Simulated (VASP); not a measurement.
# Ag2O (Pn-3m) in VASP: a series of runs, part 2 of 2

VASP 6.6.1.

## 3. Relaxation of the atoms, r2SCAN

This run uses another cell than the first one, of 18.30 Å³/atom.

File POSCAR:

```
Ag2O
1.0
    4.7888524400      0.0000000000      0.0000000000
    0.0000000000      4.7888524400      0.0000000000
    0.0000000000      0.0000000000      4.7888524400
Ag O
4 2
Direct
    0.2500000000      0.2500000000      0.2500000000
    0.2500000000      0.7500000000      0.7500000000
    0.7500000000      0.7500000000      0.2500000000
    0.7500000000      0.2500000000      0.7500000000
    0.0000000000      0.0000000000      0.0000000000
    0.5000000000      0.5000000000      0.5000000000
```

File INCAR.step1:

```
PREC     = Accurate       # precision mode
ENCUT    = 580            # plane-wave cutoff, eV
ISMEAR   = -1             # smearing method
SIGMA    = 0.1            # smearing width, eV
LREAL    = F              # projectors in reciprocal space
LASPH    = T              # aspherical terms in the spheres
NELM     = 120            # most SCF steps
GGA      = PE             # functional
ALGO     = Normal         # electronic algorithm
EDIFF    = 1E-5           # SCF threshold, eV
LWAVE    = T              # write WAVECAR
LCHARG   = F              # write CHGCAR
GGA_COMPAT= F            
IBRION   = 2              # ionic algorithm
EDIFFG   = -0.01          # ionic threshold
NELMIN   = 4            
NSW      = 100            # ionic steps
KPAR     = 4
```

File INCAR.step2:

```
PREC     = Accurate       # precision mode
ENCUT    = 580            # plane-wave cutoff, eV
EDIFF    = 1E-7           # SCF threshold, eV
ISMEAR   = -1             # smearing method
SIGMA    = 0.1            # smearing width, eV
LREAL    = F              # projectors in reciprocal space
LASPH    = T              # aspherical terms in the spheres
NELM     = 120            # most SCF steps
ALGO     = Normal         # electronic algorithm
ISIF     = 2              # what is computed and relaxed
LWAVE    = F              # write WAVECAR
LCHARG   = F              # write CHGCAR
METAGGA  = R2SCAN         # meta-GGA
LMIXTAU  = T            
IBRION   = 2              # ionic algorithm
NSW      = 50             # ionic steps
EDIFFG   = -0.01          # ionic threshold
ISTART   = 1            
GGA_COMPAT= F            
NELMIN   = 4            
KPAR     = 4
```

File KPOINTS:

```
regular mesh
0
Gamma
  7 7 7
```

Potentials or basis: VASP PAW PBE potentials, release 64 (Ag, O).

Started as:

```sh
cat potpaw_PBE.64/Ag/POTCAR potpaw_PBE.64/O/POTCAR > POTCAR
cp INCAR.step1 INCAR
mpirun -np 4 vasp_std > vasp.out
cp INCAR.step2 INCAR
mpirun -np 4 vasp_std > vasp.out
```

OUTCAR:

```text
PREC = Accurate
   ENCUT = 580
   EDIFF = 1E-7
   ISMEAR = -1
   LREAL = F
   LASPH = T
   NELM = 120
   ISIF = 2
   METAGGA = R2SCAN
   IBRION = 2
   NSW = 50
   EDIFFG = -0.01
   ISTART = 1
   NELMIN = 4

 ion  position               nearest neighbor table
   1  0.250  0.250  0.250-   5 2.07   6 2.07   4 3.39   2 3.39   3 3.39   2 3.39   4 3.39   2 3.39
                             3 3.39   2 3.39   3 3.39   4 3.39   4 3.39   3 3.39
   2  0.250  0.750  0.750-   5 2.07   6 2.07   4 3.39   1 3.39   3 3.39   1 3.39   3 3.39   1 3.39
                             4 3.39   1 3.39   3 3.39   4 3.39   3 3.39   4 3.39
   3  0.750  0.750  0.250-   5 2.07   6 2.07   4 3.39   1 3.39   2 3.39   2 3.39   4 3.39   1 3.39
                             4 3.39   4 3.39   1 3.39   2 3.39   2 3.39   1 3.39
   4  0.750  0.250  0.750-   5 2.07   6 2.07   3 3.39   1 3.39   2 3.39   1 3.39   3 3.39   2 3.39
                             3 3.39   3 3.39   1 3.39   2 3.39   1 3.39   2 3.39
   5  0.000  0.000  0.000-   1 2.07   2 2.07   3 2.07   4 2.07
   6  0.500  0.500  0.500-   1 2.07   2 2.07   3 2.07   4 2.07

  LATTYP: Found a simple cubic cell.
 ALAT       =     4.7888524400

  Lattice vectors:

 A1 = (   4.7888524400,   0.0000000000,   0.0000000000)
[... 190 lines left out ...]
 k-point     1 :       0.0000    0.0000    0.0000
  band No.  band energies     occupation
      1     -15.6235      2.00000
      2     -15.0290      2.00000
      3      -2.6766      2.00000
      4      -2.6766      2.00000
      5      -2.6766      2.00000
      6      -0.4370      2.00000
[... 709 lines left out ...]
     32       8.6926      0.00000
     33       9.1048      0.00000

------------------------ aborting loop because EDIFF is reached ----------------------------------------

  FORCE on cell =-STRESS in cart. coord.  units (eV):
  Direction    XX          YY          ZZ          XY          YZ          ZX
  --------------------------------------------------------------------------------------
  -------------------------------------------------------------------------------------
  Total       -1.2119552     -1.2119552     -1.2119552     -0.0000000     -0.0000000      0.0000000
  in kB      -17.6808355    -17.6808355    -17.6808355     -0.0000000     -0.0000000      0.0000000
  external PRESSURE =     -17.6808355 kB  Pullay stress =       0.0000000 kB

 VOLUME and BASIS-vectors are now :
 -----------------------------------------------------------------------------
  energy-cutoff  :      580.00
  volume of cell :      109.82
      direct lattice vectors                 reciprocal lattice vectors
     4.788852440  0.000000000  0.000000000     0.208818295  0.000000000  0.000000000
     0.000000000  4.788852440  0.000000000     0.000000000  0.208818295  0.000000000
     0.000000000  0.000000000  4.788852440     0.000000000  0.000000000  0.208818295

 POSITION                                       TOTAL-FORCE (eV/Angst)
 -----------------------------------------------------------------------------------
      1.19721      1.19721      1.19721         0.000000     -0.000000      0.000000
      1.19721      3.59164      3.59164        -0.000000      0.000000      0.000000
      3.59164      3.59164      1.19721         0.000000      0.000000     -0.000000
      3.59164      1.19721      3.59164         0.000000      0.000000     -0.000000
      0.00000      0.00000      0.00000        -0.000000     -0.000000     -0.000000
      2.39443      2.39443      2.39443        -0.000000     -0.000000     -0.000000
 -----------------------------------------------------------------------------------
    total drift:                                0.000000      0.000000     -0.000000

  FREE ENERGIE OF THE ION-ELECTRON SYSTEM (eV)
  ---------------------------------------------------
  free  energy   TOTEN  =       -98.3456238092 eV

  energy  without entropy=      -98.3388789277  energy(sigma->0) =      -98.34225137

 reached required accuracy - stopping structural energy minimisation
```

OUTCAR.step1:

```text
PREC = Accurate
   ENCUT = 580
   ISMEAR = -1
   LREAL = F
   LASPH = T
   NELM = 120
   GGA = PE
[... 958 lines left out ...]
      3.59164      1.19721      3.59164         0.000000     -0.000000      0.000000
      0.00000      0.00000      0.00000        -0.000000      0.000000     -0.000000
      2.39443      2.39443      2.39443        -0.000000      0.000000     -0.000000
 -----------------------------------------------------------------------------------
    total drift:                                0.000000      0.000000     -0.000000

  FREE ENERGIE OF THE ION-ELECTRON SYSTEM (eV)
  ---------------------------------------------------
  free  energy   TOTEN  =       -21.4617485345 eV

  energy  without entropy=      -21.4481378767  energy(sigma->0) =      -21.45494321

 reached required accuracy - stopping structural energy minimisation
```

Run time: 77 s. Hardware: 4 MPI ranks of Oxide Virtual Turin-like, shared host; peak memory 0.27 GiB.

Results:

```
Free energy             : -98.3456 eV
Pressure after relaxing : -1.8 GPa
Band gap on the k mesh  : 0.21 eV
```

Final structure:
```
CELL_PARAMETERS angstrom
4.78885 0.00000 0.00000
0.00000 4.78885 0.00000
0.00000 0.00000 4.78885
ATOMIC_POSITIONS crystal
Ag 0.25000 0.25000 0.25000
Ag 0.25000 0.75000 0.75000
Ag 0.75000 0.75000 0.25000
Ag 0.75000 0.25000 0.75000
O 0.00000 0.00000 0.00000
O 0.50000 0.50000 0.50000
```

Levels at points of the mesh, in eV from the valence-band top:
```
           k point  band 25  band 26  band 27  band 28  band 29  band 30  band 31  band 32
(0.00, 0.00, 0.00)    -2.68     0.00     0.00     0.00     0.21     2.51     2.51     7.58
```

Caveat: the relaxation stopped at its first step, so nothing moved; semilocal functionals underestimate gaps, and a narrow one can read as zero; the PAW data sets were made with another functional, which shifts forces and pressure a little; an odd mesh through Γ misses points on the zone boundary, where band edges can lie.

## 4. Relaxation of cell and atoms, r2SCAN

This run uses another cell than the first one, of 17.50 Å³/atom.

Edit POSCAR of step 3 so:

```diff
@@ -2,5 +2,5 @@
 1.0
-    4.7888524400      0.0000000000      0.0000000000
-    0.0000000000      4.7888524400      0.0000000000
-    0.0000000000      0.0000000000      4.7888524400
+    4.7180000000      0.0000000000      0.0000000000
+    0.0000000000      4.7180000000      0.0000000000
+    0.0000000000      0.0000000000      4.7180000000
 Ag O
```

File INCAR.step1:

```
SYSTEM = Ag2O
ALGO = Normal
EDIFF = 1E-5
EDIFFG = -0.005
ENCUT = 660
GGA = PE
GGA_COMPAT = .FALSE.
IBRION = 2
ISIF = 3
ISMEAR = -1
LASPH = .TRUE.
LCHARG = .FALSE.
LREAL = .FALSE.
LWAVE = .TRUE.
NELM = 120
NELMIN = 4
NSW = 100
PREC = Accurate
SIGMA = 0.1
```

File INCAR.step2:

```
SYSTEM = Ag2O
ALGO = Normal
EDIFF = 1E-7
EDIFFG = -0.01
ENCUT = 660
GGA_COMPAT = .FALSE.
IBRION = 2
ISIF = 3
ISMEAR = -1
ISTART = 1
LASPH = .TRUE.
LCHARG = .FALSE.
LMIXTAU = .TRUE.
LREAL = .FALSE.
LWAVE = .FALSE.
METAGGA = R2SCAN
NELM = 120
NELMIN = 4
NSW = 80
PREC = Accurate
SIGMA = 0.1
```

File KPOINTS:

```
k-points
0
G
  7 7 7
  0 0 0
```

Started as:

```sh
cat potpaw_PBE.64/Ag/POTCAR potpaw_PBE.64/O/POTCAR > POTCAR
cp INCAR.step1 INCAR
mpirun -np 1 vasp_std > vasp.out
cp INCAR.step2 INCAR
mpirun -np 1 vasp_std > vasp.out
```

Wall time 29 min (1 thread of Oxide Virtual Turin-like, shared host); peak memory 0.28 GiB.

It converged, with:

* Free energy: -98.3600 eV
* Relaxed volume: 17.90 Å³/atom
* Relaxed cell: a = 4.753 Å, b = 4.753 Å, c = 4.753 Å, α = 90.00°, β = 90.00°, γ = 90.00°
* Space group after relaxing (to 0.1 Å): Pn-3m (No. 224)
* Energy gained by relaxing: 2.4 meV/atom
* Ionic steps: 3
* Pressure after relaxing: 0.0 GPa
* Band gap on the k mesh: 0.24 eV

The path:
| step | energy change (eV) | largest force (eV/Å) | pressure (GPa) | volume (Å³) |
| --- | --- | --- | --- | --- |
| 1 | 0.0000 | 0.0000 | 1.99 | 105.02 |
| 2 | -0.0122 | 0.0000 | -0.72 | 108.35 |
| 3 | -0.0143 | 0.0000 | 0.01 | 107.39 |

Final structure:
```yaml
crystal:
  lattice:
    - [4.75327, 0.00000, 0.00000]
    - [0.00000, 4.75327, 0.00000]
    - [0.00000, 0.00000, 4.75327]
  atoms:
    - { symbol: Ag, position: [0.25000, 0.25000, 0.25000] }
    - { symbol: Ag, position: [0.25000, 0.75000, 0.75000] }
    - { symbol: Ag, position: [0.75000, 0.75000, 0.25000] }
    - { symbol: Ag, position: [0.75000, 0.25000, 0.75000] }
    - { symbol: O, position: [0.00000, 0.00000, 0.00000] }
    - { symbol: O, position: [0.50000, 0.50000, 0.50000] }
```

Levels at points of the mesh, in eV from the valence-band top:
| k point | band 24 | band 25 | band 26 | band 27 | band 28 | band 29 | band 30 | band 31 | band 32 | band 33 |
| --- | --- | --- | --- | --- | --- | --- | --- | --- | --- | --- |
| (0.00, 0.00, 0.00) | -2.74 | -2.74 | 0.00 | 0.00 | 0.00 | 0.24 | 2.43 | 2.43 | 7.69 | 7.69 |

Caveat: semilocal functionals underestimate gaps, and a narrow one can read as zero; the PAW data sets were made with another functional, which shifts forces and pressure a little; an odd mesh through Γ misses points on the zone boundary, where band edges can lie.

## 5. The runs side by side

| task | cell | cutoff (eV) | gap on the mesh (eV) | pressure (GPa) |
| --- | --- | --- | --- | --- |
| relaxation of the atoms | atoms relaxed from a = 4.820 Å, 6 atoms | 580 | 0.18 | -3.1 |
| relaxation of the atoms | atoms relaxed from a = 4.789 Å, 6 atoms | 580 | 0.21 | -1.8 |
| relaxation of cell and atoms | relaxed from a = 4.718 Å, 6 atoms | 660 | 0.24 | 0.0 |

Alike in all rows: level r2SCAN; potentials or basis VASP PAW PBE potentials, release 64 (Ag, O); no spin polarisation; k mesh 7 × 7 × 7; smearing fermi-dirac 0.1 eV.

Caveats: semilocal functionals underestimate gaps, and a narrow one can read as zero; the PAW data sets were made with another functional, which shifts forces and pressure a little; an odd mesh through Γ misses points on the zone boundary, where band edges can lie; the relaxation stopped at its first step, so nothing moved (at least some runs).

Total energies depend on the potentials used, so only differences within one code and one set of settings carry meaning.
